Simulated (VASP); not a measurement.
Set up this calculation in VASP 6.6.1, as the native input.

| Item | Value |
| --- | --- |
| Task | density of states |
| Functional | PBE |
| Potentials or basis | VASP PAW PBE potentials, release 64 (Ho, Ta_pv, Ge_d) |
| Cutoff | 520 eV |
| k mesh | 8 × 8 × 8 |
| Occupations | gaussian, width 0.1 eV |
| Spin | no spin polarisation |
| Dipole correction | no |
| k mesh for the DOS | 12 × 12 × 12 |
| Occupations for the DOS | tetrahedron |
| Further INCAR settings | ALGO = Normal; EDIFF = 1e-06; NBANDS = 45 |

HoTaGe3:

```
Ho Ta Ge
1.0
     4.85105    0.00000    0.00000
     0.00000    4.85105    0.00000
     0.00000    0.00000    5.10868
Ho Ta Ge
1 1 3
Direct
  0.00000 0.00000 0.84792
  0.50000 0.50000 0.58026
  0.50000 0.50000 0.06448
  0.50000 0.00000 0.46266
  0.00000 0.50000 0.46266
```

One way to write it, as run:

POSCAR

```
HoTaGe3
1.0
    4.8510528019      0.0000000000      0.0000000000
    0.0000000000      4.8510528019      0.0000000000
    0.0000000000      0.0000000000      5.1086822365
Ho Ta Ge
1 1 3
Direct
    0.0000000000      0.0000000000      0.8479159760
    0.5000000000      0.5000000000      0.5802601561
    0.5000000000      0.5000000000      0.0644784519
    0.5000000000      0.0000000000      0.4626576480
    0.0000000000      0.5000000000      0.4626576480
```

INCAR.step1

```
  PREC = Accurate
  ENCUT = 520
  EDIFF = 1E-6
  ISMEAR = 0
  SIGMA = 0.1
  LREAL = F
  LASPH = T
  NELM = 80
  ALGO = Normal
  ISIF = 2
  LWAVE = F
  LCHARG = T
  LMAXMIX = 6
  GGA = PE
  NBANDS = 45
```

KPOINTS.step1

```
regular mesh
0
Gamma
  8 8 8
```

INCAR.step2

```
  PREC = Accurate
  ENCUT = 520
  EDIFF = 1E-6
  ISMEAR = -5
  SIGMA = 0.1
  LREAL = F
  LASPH = T
  NELM = 80
  ALGO = Normal
  ISIF = 2
  LWAVE = F
  LCHARG = F
  LMAXMIX = 6
  GGA = PE
  LORBIT = 11
  NBANDS = 45
  NEDOS = 2001
  ICHARG = 11
```

KPOINTS.step2

```
regular mesh
0
Gamma
  12 12 12
```

Potentials or basis: VASP PAW PBE potentials, release 64 (Ho, Ta_pv, Ge_d).

Launch:

```sh
$ cat potpaw_PBE.64/Ho/POTCAR potpaw_PBE.64/Ta_pv/POTCAR potpaw_PBE.64/Ge_d/POTCAR > POTCAR
$ cp INCAR.step1 INCAR
$ cp KPOINTS.step1 KPOINTS
$ mpirun -np 1 vasp_std > vasp.out
$ cp INCAR.step2 INCAR
$ cp KPOINTS.step2 KPOINTS
$ mpirun -np 1 vasp_std > vasp.out
```

Results of the run:

```json
{"Valence electrons inside the program's atomic spheres": "Ho 18.69; Ta 9.01; Ge 12.30, 12.37"}
```

Caveat: spin-orbit coupling is left out, which moves the levels of the heavy elements; without U or exact exchange the f levels are misplaced, which can close gaps and shift moments and volumes.

It took 28 min on 1 thread of AMD EPYC 9R45 (Zen 5), on a shared host, peak memory 0.98 GiB.
